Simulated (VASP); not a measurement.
# Si16HF in VASP: further runs

The runs below take Si16HF through single point, with PBE.

All numbers are computed with VASP 6.6.1; they aren't measurements. Logs are shortened: lines on timing, memory, paths and dates and some standing lists are left out, and cuts for length are marked.

## 1. The cell of the first run

The cell holds a slab with vacuum, 18 atoms: a = 7.735 Å, b = 7.735 Å, c = 22.112 Å, α = 90.00°, β = 90.00°, γ = 90.00°.

## 2. Single point, PBE

Contents of INCAR:

```
SYSTEM = Si16HF
  ALGO = Normal
  DIPOL = 0.5 0.5 0.292
  EDIFF = 1E-6
  ENCUT = 520
  GGA = PE
  GGA_COMPAT = .FALSE.
  IDIPOL = 3
  ISIF = 2
  ISMEAR = 0
  LASPH = .TRUE.
  LCHARG = .TRUE.
  LDIPOL = .TRUE.
  LELF = .TRUE.
  LREAL = .FALSE.
  LVACPOTAV = .TRUE.
  LVHAR = .TRUE.
  LWAVE = .FALSE.
  NBANDS = 51
  NELM = 120
  NELMDL = -8
  PREC = Accurate
  SIGMA = 0.05
```

Contents of KPOINTS:

```
k-points
0
G
  4 4 1
  0 0 0
```

Contents of POSCAR:

```
Si16HF
1.0
    7.7350714036      0.0000000000      0.0000000000
    0.0000000000      7.7350714036      0.0000000000
    0.0000000000      0.0000000000     22.1115149105
Si F H
16 1 1
Direct
    0.0000000000      0.2500000000      0.1809012189
    0.0000000000      0.7500000000      0.1809012189
    0.5000000000      0.2500000000      0.1809012189
    0.5000000000      0.7500000000      0.1809012189
    0.0000000000      0.0000000000      0.2427414125
    0.0000000000      0.5000000000      0.2427414125
    0.5000000000      0.0000000000      0.2427414125
    0.5000000000      0.5000000000      0.2427414125
    0.2500000000      0.0000000000      0.3061985321
    0.2500000000      0.5000000000      0.3061985321
    0.7500000000      0.0000000000      0.3061985321
    0.7500000000      0.5000000000      0.3061985321
    0.2500000000      0.2500000000      0.3668457337
    0.2500000000      0.7500000000      0.3668457337
    0.7500000000      0.2500000000      0.3668457337
    0.7500000000      0.7500000000      0.3668457337
    0.0670669764      0.2500000000      0.4319701725
    0.4329330236      0.2500000000      0.4319701725
```

Potentials or basis: VASP PAW PBE potentials, release 64 (Si, F, H).

Run with:

```bash
$ cat potpaw_PBE.64/Si/POTCAR potpaw_PBE.64/F/POTCAR potpaw_PBE.64/H/POTCAR > POTCAR
$ mpirun -np 1 vasp_std > vasp.out
```

OUTCAR:

```text
SYSTEM = Si16HF
   EDIFF = 1E-6
   ENCUT = 520
   GGA = PE
   ISIF = 2
   ISMEAR = 0
   LASPH = .TRUE.
   LREAL = .FALSE.
   NELM = 120
   NELMDL = -8
   PREC = Accurate

 ion  position               nearest neighbor table
   1  0.000  0.250  0.181-   5 2.37   6 2.37
   2  0.000  0.750  0.181-   5 2.37   6 2.37
   3  0.500  0.250  0.181-   7 2.37   8 2.37
   4  0.500  0.750  0.181-   7 2.37   8 2.37
   5  0.000  0.000  0.243-   1 2.37   2 2.37   9 2.39  11 2.39
   6  0.000  0.500  0.243-   1 2.37   2 2.37  10 2.39  12 2.39
   7  0.500  0.000  0.243-   3 2.37   4 2.37   9 2.39  11 2.39
   8  0.500  0.500  0.243-   3 2.37   4 2.37  10 2.39  12 2.39
   9  0.250  0.000  0.306-  13 2.35  14 2.35   5 2.39   7 2.39
  10  0.250  0.500  0.306-  13 2.35  14 2.35   6 2.39   8 2.39
  11  0.750  0.000  0.306-  15 2.35  16 2.35   5 2.39   7 2.39
  12  0.750  0.500  0.306-  15 2.35  16 2.35   6 2.39   8 2.39
  13  0.250  0.250  0.367-  17 2.02  10 2.35   9 2.35
  14  0.250  0.750  0.367-   9 2.35  10 2.35
  15  0.750  0.250  0.367-  11 2.35  12 2.35
  16  0.750  0.750  0.367-  11 2.35  12 2.35
  17  0.067  0.250  0.432-  13 2.02
  18  0.433  0.250  0.432-

  LATTYP: Found a simple tetragonal cell.
 ALAT       =     7.7350714036
 C/A-ratio  =     2.8586051449

  Lattice vectors:

 A1 = (   7.7350714036,   0.0000000000,   0.0000000000)
 A2 = (   0.0000000000,   7.7350714036,   0.0000000000)
 A3 = (   0.0000000000,   0.0000000000,  22.1115149105)

Analysis of symmetry for initial positions (statically):
=====================================================================
 Subroutine PRICEL returns:
 Original cell was already a primitive cell.

 Routine SETGRP: Setting up the symmetry group for a
 simple tetragonal supercell.

 Subroutine GETGRP returns: Found  2 space group operations
 (whereof  1 operations were pure point group operations)
 out of a pool of 16 trial point group operations.

The static configuration has the point symmetry C_1 .
 The point group associated with its full space group is C_1h.

Analysis of symmetry for dynamics (positions and initial velocities):
=====================================================================
 Subroutine PRICEL returns:
 Original cell was already a primitive cell.

 Routine SETGRP: Setting up the symmetry group for a
 simple tetragonal supercell.

 Subroutine GETGRP returns: Found  2 space group operations
 (whereof  1 operations were pure point group operations)
 out of a pool of 16 trial point group operations.

The dynamic configuration has the point symmetry C_1 .
 The point group associated with its full space group is C_1h.

 Subroutine INISYM returns: Found  2 space group operations
 (whereof  1 operations are pure point group operations),
 and found     1 'primitive' translations

----------------------------------------------------------------------------------------

                                     Primitive cell

  volume of cell :    1322.9613

  direct lattice vectors                    reciprocal lattice vectors
     7.735071404  0.000000000  0.000000000     0.129281289  0.000000000  0.000000000
     0.000000000  7.735071404  0.000000000     0.000000000  0.129281289  0.000000000
     0.000000000  0.000000000 22.111514910     0.000000000  0.000000000  0.045225305

  length of vectors
     7.735071404  7.735071404 22.111514910     0.129281289  0.129281289  0.045225305

  position of ions in fractional coordinates (direct lattice)
     0.000000000  0.250000000  0.180901219
     0.000000000  0.750000000  0.180901219
     0.500000000  0.250000000  0.180901219
     0.500000000  0.750000000  0.180901219
     0.000000000  0.000000000  0.242741413
     0.000000000  0.500000000  0.242741413
[... 10 lines left out ...]
     0.067066976  0.250000000  0.431970173
     0.432933024  0.250000000  0.431970173

  ion indices of the primitive-cell ions
   primitive index   ion index
                 1           1
                 2           2
                 3           3
                 4           4
                 5           5
                 6           6
[... 10 lines left out ...]
                17          17
                18          18

----------------------------------------------------------------------------------------

 KPOINTS: k-points

Automatic generation of k-mesh.
 Grid dimensions read from file:
 generate k-points for:    4    4    1

 Generating k-lattice:

  Cartesian coordinates                     Fractional coordinates (reciprocal lattice)
     0.032320322  0.000000000  0.000000000     0.250000000  0.000000000  0.000000000
     0.000000000  0.032320322  0.000000000     0.000000000  0.250000000  0.000000000
     0.000000000  0.000000000  0.045225305     0.000000000  0.000000000  1.000000000

  Length of vectors
     0.032320322  0.032320322  0.045225305

  Shift w.r.t. Gamma in fractional coordinates (k-lattice)
     0.000000000  0.000000000  0.000000000

 Subroutine IBZKPT returns following result:
 ===========================================

 Found      9 irreducible k-points:

 Following reciprocal coordinates:
            Coordinates               Weight
  0.000000  0.000000  0.000000      1.000000
  0.250000  0.000000  0.000000      2.000000
  0.000000  0.250000  0.000000      2.000000
  0.500000  0.000000  0.000000      1.000000
  0.000000  0.500000  0.000000      1.000000
  0.250000  0.250000  0.000000      4.000000
  0.500000  0.250000  0.000000      2.000000
 -0.250000  0.500000  0.000000      2.000000
  0.500000  0.500000  0.000000      1.000000
   k-points           NKPTS =      9   k-points in BZ     NKDIM =      9   number of bands    NBANDS=     51
   number of dos      NEDOS =    301   number of ions     NIONS =     18
   total plane-waves  NPLWV = 604800
   dimension x,y,z NGX =    60 NGY =   60 NGZ =  168
   dimension x,y,z NGXF=   120 NGYF=  120 NGZF=  336
   ions per type =              16   1   1
   NGX,Y,Z   is equivalent  to a cutoff of  12.90, 12.90, 12.63 a.u.
   NGXF,Y,Z  is equivalent  to a cutoff of  25.79, 25.79, 25.26 a.u.
 SYSTEM =  Si16HF
   PREC   = accura    normal or accurate (medium, high low for compatibility)
   ISTART =      0    job   : 0-new  1-cont  2-samecut
   ICHARG =      2    charge: 1-file 2-atom 10-const
   ISPIN  =      1    spin polarized calculation?
   LNONCOLLINEAR =      F non collinear calculations
   LSORBIT =      F    spin-orbit coupling
   LASPH  =      T    aspherical Exc in radial PAW
   ENCUT  =  520.0 eV  38.22 Ry    6.18 a.u.  14.38 14.38 41.11*2*pi/ulx,y,z
   NELM   =    120;   NELMIN=  2; NELMDL= -8     # of ELM steps
   EDIFF  = 0.1E-05   stopping-criterion for ELM
   LREAL  =      F    real-space projection
   EDIFFG = 0.1E-04   stopping-criterion for IOM
   NSW    =      0    number of steps for IOM
   IBRION =     -1    ionic relax: 0-MD 1-quasi-New 2-CG
   NFREE  =      0    steps in history (QN), initial steepest desc. (CG)
   ISIF   =      2    stress and relaxation
   ISYM   =      2    0-nonsym 1-usesym 2-fastsym
   POTIM  = 0.5000    time-step for ionic-motion
   TEBEG  =    0.0;   TEEND  =   0.0 temperature during run
   PSTRESS=    0.0 pullay stress
   NELECT =      72.0000    total number of electrons
   NUPDOWN=      -1.0000    fix difference up-down
   EMIN   =  10.00;   EMAX   =-10.00  energy-range for DOS
   EFERMI =   0.00;   METHOD = LEGACY
   ISMEAR =     0;   SIGMA  =   0.05  broadening in eV -4-tet -1-fermi 0-gaus
   EFERMI_NEDOS =   21; number of points for ismear=-14 and -15
   IALGO  =     38    algorithm
   IMIX   =      4    mixing-type and parameters
     AMIX     =   0.40;   BMIX     =  1.00
     AMIX_MAG =   1.60;   BMIX_MAG =  1.00
  volume/ion in A,a.u.               =      73.50       495.99
  Fermi-wavevector in a.u.,A,eV,Ry     =   0.620397  1.172381  5.236786  0.384893
  Thomas-Fermi vector in A             =   1.679534
   LORBIT       =      0    0 simple, 1 ext, 2 COOP (PROOUT), +10 PAW based schemes
   GGA     = PE    functional components
   LHFCALC =     F    Hartree Fock is set to
   AEXX    =    0.0000 exact exchange contribution
   IVDW    =     0    specifies the selected vdW correction
   LEPSILON=     F    determine dielectric tensor
   LRPA    =     F    only Hartree local field effects (RPA)
 non-spin polarized calculation
 Gauss-broadening in eV      SIGMA  =   0.05
  energy-cutoff  :      520.00
  volume of cell :     1322.96
 maximum number of plane-waves:     35688
 NGX is ok and might be reduce to    60

 dipolmoment           0.000000      0.000000     -0.062844 electrons x Angstroem

 number of electron      71.9999999 magnetization

 dipolmoment           0.000000      0.000000      0.130643 electrons x Angstroem

 Free energy of the ion-electron system (eV)
  ---------------------------------------------------
  ext. energy  EPLUGINS =         0.00000000
  ---------------------------------------------------
  free energy    TOTEN  =       -80.39329180 eV

  energy without entropy =      -80.38125467  energy(sigma->0) =      -80.38727324

 E-fermi :  -2.7040     XC(G=0):  -3.2582

 val. band max:       -2.7383360184   @ k =   0.2500   0.0000   0.0000
 cond. band min:      -2.6822746136   @ k =   0.0000   0.5000   0.0000
 fundamental gap:      0.0560614049
 Fermi energy:        -2.7039598947

 k-point     1 :       0.0000    0.0000    0.0000
  band No.  band energies     occupation
      1     -25.0865      2.00000
      2     -13.5858      2.00000
      3     -12.1698      2.00000
      4     -12.0933      2.00000
      5     -11.8511      2.00000
      6     -11.4562      2.00000
[... 40 lines left out ...]
     47      -0.0616      0.00000
     48      -0.0300      0.00000

 k-point     2 :       0.2500    0.0000    0.0000
  band No.  band energies     occupation
      1     -25.0865      2.00000
      2     -13.4659      2.00000
      3     -12.5870      2.00000
      4     -12.0361      2.00000
      5     -11.5299      2.00000
      6     -11.4051      2.00000
[... 40 lines left out ...]
     47      -0.1891      0.00000
     48      -0.0520      0.00000

 k-point     3 :       0.0000    0.2500    0.0000
  band No.  band energies     occupation
      1     -25.0865      2.00000
      2     -13.4580      2.00000
      3     -12.5393      2.00000
      4     -11.9591      2.00000
      5     -11.7151      2.00000
      6     -11.3186      2.00000
[... 40 lines left out ...]
     47       0.0652      0.00000
     48       0.4671      0.00000

 k-point     4 :       0.5000    0.0000    0.0000
  band No.  band energies     occupation
      1     -25.0864      2.00000
      2     -13.1467      2.00000
      3     -13.0860      2.00000
      4     -11.6593      2.00000
      5     -11.6208      2.00000
      6     -11.4360      2.00000
[... 193 lines left out ...]
     47       0.4234      0.00000
     48       0.6393      0.00000

 k-point     8 :      -0.2500    0.5000    0.0000
  band No.  band energies     occupation
      1     -25.0864      2.00000
      2     -13.0017      2.00000
      3     -12.9251      2.00000
      4     -12.1176      2.00000
      5     -12.0110      2.00000
      6     -11.0750      2.00000
[... 40 lines left out ...]
     47       0.5892      0.00000
     48       0.9956      0.00000

 k-point     9 :       0.5000    0.5000    0.0000
  band No.  band energies     occupation
      1     -25.0865      2.00000
      2     -12.6922      2.00000
      3     -12.6063      2.00000
      4     -12.5808      2.00000
      5     -12.5488      2.00000
      6     -11.0021      2.00000
[... 40 lines left out ...]
     47       1.2957      0.00000
     48       1.3237      0.00000
 [bands above 48 left out]

------------------------ aborting loop because EDIFF is reached ----------------------------------------

  FORCE on cell =-STRESS in cart. coord.  units (eV):
  Direction    XX          YY          ZZ          XY          YZ          ZX
  --------------------------------------------------------------------------------------
  -------------------------------------------------------------------------------------
  Total      -14.4136603     -5.5739486     -8.2511179      0.0000000      0.0000000      0.6485233
  in kB      -17.4557178     -6.7503516     -9.9925475      0.0000000      0.0000000      0.7853966
  external PRESSURE =     -11.3995390 kB  Pullay stress =       0.0000000 kB

 VOLUME and BASIS-vectors are now :
 -----------------------------------------------------------------------------
  energy-cutoff  :      520.00
  volume of cell :     1322.96
      direct lattice vectors                 reciprocal lattice vectors
     7.735071404  0.000000000  0.000000000     0.129281289  0.000000000  0.000000000
     0.000000000  7.735071404  0.000000000     0.000000000  0.129281289  0.000000000
     0.000000000  0.000000000 22.111514910     0.000000000  0.000000000  0.045225305

 POSITION                                       TOTAL-FORCE (eV/Angst)
 -----------------------------------------------------------------------------------
      0.00000      1.93377      4.00000         0.128999      0.000000      0.245732
      0.00000      5.80130      4.00000        -0.245284      0.000000      0.005423
      3.86754      1.93377      4.00000        -0.131597      0.000000      0.201000
      3.86754      5.80130      4.00000         0.238594      0.000000     -0.035569
      0.00000      0.00000      5.36738         0.077948     -0.082008     -0.113037
      0.00000      3.86754      5.36738         0.077948      0.082008     -0.113037
[... 10 lines left out ...]
      0.51877      1.93377      9.55151         1.631379      0.000000     -2.678632
      3.34877      1.93377      9.55151        -1.326381      0.000000     -2.162179
 -----------------------------------------------------------------------------------
    total drift:                                0.000133     -0.000000      0.000421

  FREE ENERGIE OF THE ION-ELECTRON SYSTEM (eV)
  ---------------------------------------------------
  free  energy   TOTEN  =       -80.3932918023 eV

  energy  without entropy=      -80.3812546721  energy(sigma->0) =      -80.38727324

 vacuum level on the upper side and lower side of the slab         3.041         2.646
```

Wall time 41 min (1 thread of Oxide Virtual Turin-like, shared host); peak memory 1.3 GiB.

Results:

```
Free energy            : -80.3933 eV
Largest force          : 3.943 eV/Å
Band gap on the k mesh : zero (bands 36 and 37 overlap by 0.07 eV)
```

Forces in eV/Å, atoms in the order of the input:
```
Si   0.129  0.000  0.246
Si  -0.245  0.000  0.005
Si  -0.132  0.000  0.201
Si   0.239  0.000 -0.036
Si   0.078 -0.082 -0.113
Si   0.078  0.082 -0.113
Si  -0.091 -0.002 -0.031
Si  -0.091  0.002 -0.031
Si  -0.048 -0.363  0.084
Si  -0.048  0.363  0.084
Si   0.011 -0.186  0.018
Si   0.011  0.186  0.018
Si  -0.086  0.000  3.942
Si  -0.009  0.000  0.054
Si  -0.129  0.000  0.393
Si   0.029  0.000  0.118
F    1.631  0.000 -2.679
H   -1.326  0.000 -2.162
```

## 3. Single point, PBE

Contents of INCAR:

```
SYSTEM = Si16HF
PREC = Accurate
ENCUT = 520
EDIFF = 1E-6
ISMEAR = 0
SIGMA = 0.05
LREAL = .FALSE.
LASPH = .TRUE.
NELM = 120
ALGO = Normal
ISIF = 2
LWAVE = .FALSE.
LCHARG = .FALSE.
LDIPOL = .TRUE.
IDIPOL = 3
DIPOL = 0.5 0.5 0.293
GGA = PE
NBANDS = 51
GGA_COMPAT = .FALSE.
NELMDL = -8
```

Contents of KPOINTS:

```
regular mesh
0
G
  4 4 1
  0 0 0
```

Changes to POSCAR since step 2:

```diff
@@ -24,3 +24,3 @@
     0.7500000000      0.7500000000      0.3668457337
-    0.0670669764      0.2500000000      0.4319701725
-    0.4329330236      0.2500000000      0.4319701725
+    0.1898842007      0.2500000000      0.4464422700
+    0.3101157993      0.2500000000      0.4464422700
```

Potentials or basis: VASP PAW PBE potentials, release 64 (Si, F, H).

Run with:

```bash
$ cat potpaw_PBE.64/Si/POTCAR potpaw_PBE.64/F/POTCAR potpaw_PBE.64/H/POTCAR > POTCAR
$ mpirun -np 1 vasp_std > vasp.out
```

Run time: 42 min. Hardware: 1 thread of Oxide Virtual Turin-like, shared host; peak memory 1.3 GiB.

Results (log left out):

| Quantity | Value |
| --- | --- |
| Free energy | -78.8087 eV |
| Largest force | 4.838 eV/Å |
| Band gap on the k mesh | zero (bands 36 and 37 overlap by 0.09 eV) |

Forces in eV/Å, atoms in the order of the input:
```
Si   0.057  0.000  0.209
Si  -0.019  0.000  0.177
Si   0.000  0.000  0.152
Si   0.065  0.000  0.123
Si  -0.031 -0.067 -0.224
Si  -0.031  0.067 -0.224
Si  -0.128  0.070 -0.090
Si  -0.128 -0.070 -0.090
Si  -0.203 -0.326  0.170
Si  -0.203  0.326  0.170
Si  -0.030 -0.097  0.049
Si  -0.030  0.097  0.049
Si   1.282  0.000 -3.625
Si  -0.016  0.000  0.090
Si  -0.277  0.000  0.067
Si   0.042  0.000 -0.018
F   -4.389  0.000  2.035
H    4.039  0.000  0.982
```

Levels at points of the mesh, in eV from the Fermi level:
```
           k point  band 33  band 34  band 35  band 36  band 37  band 38  band 39  band 40
(0.00, 0.00, 0.00)    -0.82    -0.57    -0.04     0.06     0.22     0.43     0.72     1.06
(0.50, 0.00, 0.00)    -0.62    -0.54    -0.52    -0.30     0.61     0.82     0.91     0.92
(0.00, 0.50, 0.00)    -0.62    -0.46    -0.14    -0.10    -0.03     0.03     0.04     0.61
(0.50, 0.50, 0.00)    -0.32    -0.32    -0.28    -0.06     0.47     0.57     0.60     0.77
```

## 4. Single point, PBE

Contents of INCAR:

```
SYSTEM = Si16HF
PREC = Accurate
ENCUT = 520
EDIFF = 1E-6
ISMEAR = 0
SIGMA = 0.05
LREAL = .False.
LASPH = .True.
NELM = 120
ALGO = Normal
ISIF = 2
LWAVE = .False.
LCHARG = .False.
LDIPOL = .True.
IDIPOL = 3
DIPOL = 0.5 0.5 0.298
GGA = PE
NBANDS = 51
GGA_COMPAT = .False.
NELMDL = -8
```

Contents of KPOINTS:

```
regular mesh
0
Gamma
  4 4 1
  0 0 0
```

Changes to POSCAR since step 3:

```diff
@@ -24,3 +24,3 @@
     0.7500000000      0.7500000000      0.3668457337
-    0.1898842007      0.2500000000      0.4464422700
-    0.3101157993      0.2500000000      0.4464422700
+    0.1898842007      0.2500000000      0.4844315260
+    0.3101157993      0.2500000000      0.4844315260
```

Run with:

```bash
$ cat potpaw_PBE.64/Si/POTCAR potpaw_PBE.64/F/POTCAR potpaw_PBE.64/H/POTCAR > POTCAR
$ mpirun -np 1 vasp_std > vasp.out
```

Wall time 35 min (1 thread of Oxide Virtual Turin-like, shared host); peak memory 1.3 GiB.

It converged, with:

| Quantity | Value |
| --- | --- |
| Free energy | -79.8648 eV |
| Largest force | 0.998 eV/Å |
| Band gap on the k mesh | zero (bands 36 and 37 overlap by 0.22 eV) |

Forces in eV/Å, atoms in the order of the input:
```
Si   0.021  0.000  0.166
Si   0.025  0.000  0.184
Si   0.021  0.000  0.153
Si  -0.025  0.000  0.175
Si  -0.022 -0.017 -0.234
Si  -0.022  0.017 -0.234
Si  -0.008  0.064 -0.215
Si  -0.008 -0.064 -0.215
Si  -0.090 -0.069  0.094
Si  -0.090  0.069  0.094
Si   0.024 -0.021  0.072
Si   0.024  0.021  0.072
Si   0.346  0.000 -0.555
Si  -0.010  0.000  0.019
Si  -0.121  0.000  0.011
Si   0.001  0.000 -0.022
F   -0.908  0.000  0.414
H    0.840  0.000  0.020
```

Levels at points of the mesh, in eV from the Fermi level:
| k point | band 34 | band 35 | band 36 | band 37 | band 38 | band 39 |
| --- | --- | --- | --- | --- | --- | --- |
| (0.00, 0.00, 0.00) | -0.56 | -0.01 | 0.10 | 0.15 | 0.40 | 0.77 |
| (0.50, 0.00, 0.00) | -0.54 | -0.50 | -0.45 | 0.78 | 0.82 | 0.90 |
| (0.00, 0.50, 0.00) | -0.56 | -0.11 | -0.08 | 0.01 | 0.02 | 0.04 |
| (0.50, 0.50, 0.00) | -0.30 | -0.29 | -0.19 | 0.58 | 0.59 | 0.60 |

## 5. Summary

| cell | gap on the mesh (eV) | largest force (eV/Å) |
| --- | --- | --- |
| as given, atomic positions A | none | 3.94 |
| as given, atomic positions B | none | 4.84 |
| as given, atomic positions C | none | 1.00 |

Alike in all rows: task single point; level PBE; potentials or basis VASP PAW PBE potentials, release 64 (Si, F, H); no spin polarisation; k mesh 4 × 4 × 1; cutoff (eV) 520; smearing gaussian 0.05 eV.

Total energies depend on the potentials used, so only differences within one code and one set of settings carry meaning.

The gap in the log of VASP goes by the Fermi energy; the results here count the filled bands.